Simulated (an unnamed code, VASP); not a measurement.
# One calculation of B6N, two programs

```xyz
7
Lattice="-2.8370 2.8370 2.1215 2.8370 -2.8370 2.1215 2.8370 2.8370 -2.1215" Properties=species:S:1:pos:R:3 pbc="T T T"
B     0.0000    0.0000    2.8746
B     0.0000    0.0000    1.3683
B     0.0000    3.6225    0.0000
B     0.0000    2.0515    0.0000
B     3.6225    0.0000    0.0000
B     2.0515    0.0000    0.0000
N     0.0000    0.0000    0.0000
```

Change from the starting cell: species swapped into the ReF6 type (I4/mmm, No. 139).

Alike in both runs: functional PBE; k mesh 4 × 4 × 4; occupations gaussian, width 0.2 eV; no spin polarisation.

The unnamed code relaxed the structure, and its values are those at the end. VASP's run is a single point on that final structure, the one shown.

|  | VASP | unnamed code |
| --- | --- | --- |
| version | VASP 6.6.1 | unnamed code |
| potentials or method | VASP PAW PBE potentials, release 64 (B, N), cutoff 600 eV | scalar-relativistic, plane waves, PAW |
| valence electrons in the cell | 23 | 23 |

The unnamed code gave:

```
gap on the k mesh at the Fermi level (eV) : none
pressure (GPa)                            : 0.2
rms of the force components (eV/Å)        : 0.009
```

Q: Estimate VASP's values.

A: gap on the k mesh at the Fermi level (eV): none; pressure (GPa): 0.0; rms of the force components (eV/Å): 0.014.

A gap of «none» marks a metal or a gap that the smearing closes. With one functional, cell and mesh, what is left measures potentials, basis and numerics.

The k mesh is coarse, so the values compare programs but aren't converged.

Cost of the runs:

- unnamed code: 49 s of wall time on 1 thread of an Intel Xeon at 2.5 GHz (Skylake/Cascade Lake), started by `dft run input.yaml --threads 1 --pin off --max-ram 2560MiB --backend cpu --events-out ev --progress --plain --runs-dir out`.

Each time is that of a single run on a shared host, so it is rough. The unnamed code's time covers its whole relaxation, of 12 steps. The unnamed code was a development build. These times show the scale of the cost.
